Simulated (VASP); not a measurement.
MgZrF6:

```
Mg Zr F
1.0
     0.00000    3.98802    3.98802
     3.98802    0.00000    3.98802
     3.98802    3.98802    0.00000
Mg Zr F
1 1 6
Cartesian
  3.9880 3.9880 3.9880
  0.0000 0.0000 0.0000
  2.0130 3.9880 3.9880
  5.9631 3.9880 3.9880
  3.9880 2.0130 3.9880
  3.9880 5.9631 3.9880
  3.9880 3.9880 2.0130
  3.9880 3.9880 5.9631
```

- Program: VASP 6.6.1
- Task: relaxation of volume and atoms at fixed shape
- Functional: LDA
- Potentials or basis: VASP PAW LDA potentials, release 64 (Mg, Zr_sv, F)
- Cutoff: 600 eV
- k mesh: 5 × 5 × 5
- Occupations: fermi-dirac, width 0.05 eV
- Spin: no spin polarisation

At the start: pressure -4.0 GPa; volume 15.86 Å³/atom.

Task: Where does the relaxation end?

Result: Over 4 steps the energy falls by 8.6 meV/atom and the volume is 15.15 Å³/atom (-4.4 %); space group Fm-3m (No. 225, to 0.1 Å) before and after.

The path:
```csv
step,energy change (eV),largest force (eV/Å),pressure (GPa),volume (Å³)
1,0.0000,0.1351,-3.97,126.85
2,-0.0288,0.6362,2.63,119.77
3,-0.0564,0.3018,-0.28,122.59
4,-0.0691,0.0052,0.01,121.23
```

Final structure:
```xyz
8
Lattice="0.0000 3.9282 3.9282 3.9282 0.0000 3.9282 3.9282 3.9282 0.0000" Properties=species:S:1:pos:R:3 pbc="T T T"
Mg    3.9282    3.9282    3.9282
Zr    3.9282    3.9282    0.0000
F     1.9915    3.9282    3.9282
F     5.8649    3.9282    3.9282
F     3.9282    1.9915    3.9282
F     3.9282    5.8649    3.9282
F     3.9282    3.9282    1.9915
F     3.9282    3.9282    5.8649
```

Time and hardware: the LDA cell relaxation behind this (8 atoms in its input) took 6.2 min of wall time on one MPI rank of Intel Xeon 8481C. The command was `mpirun -np 1 vasp_std > vasp.out`. The host was shared, so the time is rough.
